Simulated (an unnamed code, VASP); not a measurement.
**NbH in VASP and in the unnamed code**

```
CELL_PARAMETERS angstrom
2.97041 0.00000 0.00000
-1.48520 2.57245 0.00000
0.00000 0.00000 2.74814
ATOMIC_POSITIONS crystal
Nb 0.66667 0.33333 0.50000
H 0.33333 0.66667 0.00000
```

Alike in both runs: functional PBE; k mesh 24 × 24 × 20; occupations gaussian, width 0.1 eV; no spin polarisation.

The unnamed code relaxed the structure, and its values are those at the end. VASP's run is a single point on that final structure, the one shown.

|  | VASP | unnamed code |
| --- | --- | --- |
| version | VASP 6.6.1 | unnamed code |
| potentials or method | VASP PAW PBE potentials, release 64 (Nb_sv, H) | scalar-relativistic, plane waves, PAW |
| plane-wave cutoff (eV) | 520 | 420 |
| valence electrons in the cell | 14 | 14 |

The unnamed code gave:

| Quantity | Value |
| --- | --- |
| gap on the k mesh at the Fermi level (eV) | none |
| pressure (GPa) | 0.0 |

Estimate VASP's values.

gap on the k mesh at the Fermi level (eV): none; pressure (GPa): -0.4.

A gap of «none» marks a metal or a gap that the smearing closes. With one functional, cell and mesh, what is left measures potentials, basis and numerics.

Cost of the runs:

- unnamed code: 69 s of wall time on 1 thread of an Arm Neoverse V2, started by `dft run input.yaml --threads 1 --pin off --max-ram 2560MiB --backend cpu --events-out ev --progress --plain --runs-dir out`.

Each time is that of a single run on a host shared with other jobs, which can slow it. The unnamed code's time covers its whole relaxation, of 5 steps. The unnamed code was a development build. These times show the scale of the cost.
